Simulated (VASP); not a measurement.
## Co3Sn2Se2: single point with PBE

Crystal: Co3Sn2Se2.

```xyz
7
Lattice="2.7538 4.7697 0.0000 -2.7538 4.7697 0.0000 0.0000 -3.1798 4.4985" Properties=species:S:1:pos:R:3 pbc="T T T"
Co    0.0000   -1.5899    2.2492
Co    1.3769    0.7950    2.2492
Co   -1.3769    0.7950    2.2492
Se    0.0000    0.0000    3.8192
Se    0.0000    6.3596    0.6793
Sn    0.0000    3.1798    2.2492
Sn    0.0000    0.0000    0.0000
```

```json
{"Program": "VASP 6.6.1", "Task": "single point", "Functional": "PBE", "Potentials or basis": "VASP PAW PBE potentials, release 64 (Co, Se, Sn_d)", "Cutoff": "520 eV", "k mesh": "4 × 4 × 4", "Occupations": "fermi-dirac, width 0.1 eV", "Spin": "no spin polarisation"}
```

The pressure is 2.1 GPa. The largest force is 1.046 eV/Å.

Forces on the atoms (eV/Å):
```
Co   0.000  0.000  0.000
Co   0.000  0.000  0.000
Co   0.000  0.000  0.000
Se   0.000  0.000  1.046
Se   0.000  0.000 -1.046
Sn   0.000  0.000  0.000
Sn   0.000  0.000  0.000
```

Stress tensor (GPa, compression positive):
```
0.44 0.00 0.00
0.00 0.44 0.00
0.00 0.00 5.33
```

Levels at points of the mesh, in eV from the Fermi level:
```
           k point  band 29  band 30  band 31  band 32  band 33  band 34  band 35  band 36  band 37  band 38
(0.00, 0.00, 0.00)    -1.25    -1.25    -0.85    -0.73    -0.73    -0.04     0.08     0.19     0.19     0.57
(0.50, 0.00, 0.00)    -0.99    -0.93    -0.78    -0.74    -0.28     0.05     0.34     0.43     1.54     1.88
(0.50, 0.50, 0.00)    -1.00    -0.86    -0.81    -0.79    -0.67    -0.10     0.55     1.04     2.27     2.34
(0.00, 0.00, 0.50)    -0.88    -0.76    -0.76    -0.26    -0.26    -0.05     0.37     0.37     1.23     2.47
```

Run time: 71 s on 1 thread of Intel(R) Xeon(R) Platinum 8488C (Sapphire Rapids) (shared host), peak memory 0.28 GiB.

Caveat: spin-orbit coupling is left out, which moves the levels of the heavy elements; the run has no spin polarisation; forces of over 1 eV/Å act on the atoms, so gaps and moduli don't describe the material at rest. Spin polarisation is off, so any magnetic state and its effect on volume and gap are missing.
